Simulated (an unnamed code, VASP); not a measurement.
## Si: VASP beside the unnamed code

File INCAR:

```
SYSTEM = Si
ALGO = Normal
EDIFF = 1E-6
ENCUT = 520
GGA = CA
ISIF = 2
ISMEAR = -1
LASPH = .True.
LCHARG = .False.
LREAL = .False.
LWAVE = .False.
NBANDS = 11
NELM = 100
PREC = Accurate
SIGMA = 0.1
```

Contents of KPOINTS:

```
k-points
0
Gamma
  15 15 8
  0 0 0
```

Contents of POSCAR:

```
Si
1.0
    2.5925769574      0.0000000000      0.0000000000
   -1.2962884787      2.2452375064      0.0000000000
    0.0000000000      0.0000000000      4.3731805783
Si
2
Direct
    0.3333333333      0.6666666667      0.2500000000
    0.6666666667      0.3333333333      0.7500000000
```

Input for the unnamed code:

```yaml
crystal:
  lattice:
    - [2.5925769574, 0.0, 0.0]
    - [-1.2962884787, 2.2452375064, 0.0]
    - [0.0, 0.0, 4.3731805783]
  atoms:
    - { symbol: Si, position: [0.3333333333, 0.6666666667, 0.25] }
    - { symbol: Si, position: [0.6666666667, 0.3333333333, 0.75] }
hamiltonian:
  xc: lda
  pseudopotentials:
    kind: paw
    paw:
      Si: "pseudopotentials/Si.paw"
basis:
  ecutwfc: 420
  fft_grid_basis: typed
kpoints:
  mp_grid: { grid: [15, 15, 8], shift: [0, 0, 0] }
magnetization:
  spin_polarized: false
scf:
  occupations: { method: fermi_dirac, width: 0.1 }
  lower_state_search: "off"
output:
  stress: true
```

Alike in both runs: task single point; functional LDA; k mesh 15 × 15 × 8; occupations fermi-dirac, width 0.1 eV; no spin polarisation.

|  | VASP | unnamed code |
| --- | --- | --- |
| version | VASP 6.6.1 | unnamed code |
| potentials or method | VASP PAW LDA potentials, release 64 (Si), cutoff 520 eV | plane waves (420 eV) with PAW, scalar-relativistic |
| valence electrons in the cell | 8 | 8 |

|  | VASP | unnamed code | unnamed code less VASP |
| --- | --- | --- | --- |
| pressure (GPa) | 9.2 | 9.1 | -0.11 |
| traceless stress, the component that is largest in VASP (GPa) | 0.75 | 0.73 | -0.025 |

LDA's correlation is that of Perdew and Zunger in VASP and of Perdew and Wang (1992) in the unnamed code.
